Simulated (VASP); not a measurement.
A run of VASP 6.6.1 is set up as follows.

Contents of INCAR:

```
SYSTEM = FeSi
PREC = Accurate ; ENCUT = 600
EDIFF = 1E-6 ; ISMEAR = -1
SIGMA = 0.1 ; LREAL = .FALSE.
LASPH = .TRUE. ; NELM = 200
ALGO = Normal ; ISIF = 2
LWAVE = .FALSE. ; LCHARG = .FALSE.
ISPIN = 2 ; MAGMOM = 2.4 2.4 2.4 2.4 0 0 0 0
LORBIT = 11 ; LMAXMIX = 4
GGA = PE ; NBANDS = 38
GGA_COMPAT = .FALSE.
```

Contents of KPOINTS:

```
Automatic mesh
0
G
  5 5 5
  0 0 0
```

Contents of POSCAR:

```
FeSi
1.0
    4.5507000000      0.0000000000      0.0000000000
    0.0000000000      4.5507000000      0.0000000000
    0.0000000000      0.0000000000      4.5507000000
Fe Si
4 4
Direct
    0.1365200000      0.1365200000      0.1365200000
    0.3634800000      0.8634800000      0.6365200000
    0.6365200000      0.3634800000      0.8634800000
    0.8634800000      0.6365200000      0.3634800000
    0.8424000000      0.8424000000      0.8424000000
    0.6576000000      0.1576000000      0.3424000000
    0.3424000000      0.6576000000      0.1576000000
    0.1576000000      0.3424000000      0.6576000000
```

Potentials or basis: VASP PAW PBE potentials, release 64 (Fe, Si).

Launch:

```bash
$ cat potpaw_PBE.64/Fe/POTCAR potpaw_PBE.64/Si/POTCAR > POTCAR
$ mpirun -np 1 vasp_std > vasp.out
```

(1) What does it give for the net moment?

(2) Predict the pressure.

(3) What does it give for the site moments?

Answers

(1) 3.09 μB per cell.

(2) -11.0 GPa.

(3) Fe +0.86; Si -0.04 μB.

Caveat: the cell stands under tension.

Timing: the PBE single point behind this (8 atoms in its input) took 3 min (wall time) on one MPI rank of Intel Xeon 8481C. The host was shared with other jobs, which can slow a run.
